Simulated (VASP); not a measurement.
Input of a VASP 6.6.1 run:

File INCAR:

```
  PREC = Accurate
  ENCUT = 600
  EDIFF = 1E-6
  ISMEAR = 0
  SIGMA = 0.05
  LREAL = False
  LASPH = True
  NELM = 120
  ALGO = Normal
  ISIF = 2
  LWAVE = False
  LCHARG = True
  LELF = True
  LVHAR = True
  NBANDS = 21
  GGA_COMPAT = False
```

Contents of KPOINTS:

```
regular mesh
0
Gamma
  8 8 6
```

Contents of POSCAR:

```
AlGaN2
1.0
    3.0913069264     -0.0007834246     -0.0414130761
   -0.0007834246      3.1413798598      0.0451608846
   -0.0582831153      0.0635576318      4.4162908574
Al Ga N
1 1 2
Direct
    0.5092470768      0.5035144384      0.4984961190
    0.0002077846      0.0134089057     -0.0082751658
    0.4991146584     -0.0155380308      0.7397469056
   -0.0085695197      0.4986146866      0.2700321412
```

Potentials or basis: VASP PAW LDA potentials, release 64 (Al, Ga_d, N).

Launch:

```sh
$ cat potpaw_LDA.64/Al/POTCAR potpaw_LDA.64/Ga_d/POTCAR potpaw_LDA.64/N/POTCAR > POTCAR
$ mpirun -np 1 vasp_std > vasp.out
```

**Question.** What does it give for the largest force?

**Answer.** 1.469 eV/Å.

**Question.** Predict the pressure.

**Answer.** -0.2 GPa.

Forces on the atoms (eV/Å):
```
Al  -0.730 -0.449  0.298
Ga   0.242 -0.370  1.145
N   -0.207  0.695 -0.154
N    0.695  0.124 -1.288
```

Caveat: the cell differs from its parent crystal (atoms moved at random and the cell strained at random); forces of over 1 eV/Å act on the atoms, so gaps and moduli don't describe the material at rest.

The LDA single point behind this (4 atoms in its input) took 2.5 min on one MPI rank of Intel Xeon 6975P-C. The host was shared, so the time is rough.
